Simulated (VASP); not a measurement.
A run of VASP 6.6.1:

Contents of INCAR:

```
PREC = Accurate ; ENCUT = 520
EDIFF = 1E-6 ; ISMEAR = 0
SIGMA = 0.1 ; LREAL = F
LASPH = T ; NELM = 80
ALGO = Fast ; ISIF = 2
LWAVE = F ; LCHARG = F
NBANDS = 12
```

KPOINTS

```
Automatic mesh
0
Gamma
  34 34 34
```

The input POSCAR:

```
Au
1.0
    0.0000000000      2.0236219591      2.0236219591
    2.0236219591      0.0000000000      2.0236219591
    2.0236219591      2.0236219591      0.0000000000
Au
1
Direct
    0.0000000000      0.0000000000      0.0000000000
```

Potentials or basis: VASP PAW LDA potentials, release 64 (Au).

Run with:

```bash
$ cat potpaw_LDA.64/Au/POTCAR > POTCAR
$ mpirun -np 1 vasp_std > vasp.out
```

Hardware: 1 thread of AMD EPYC 9R45 96-Core Processor (Zen 5), with other jobs on the host.

Problem. How long does it take, and how much memory?

Solution. It took 93 s on 1 thread of AMD EPYC 9R45 96-Core Processor (Zen 5) (shared host), peak memory 0.27 GiB. Counts: scf iterations 12, k points 1059.
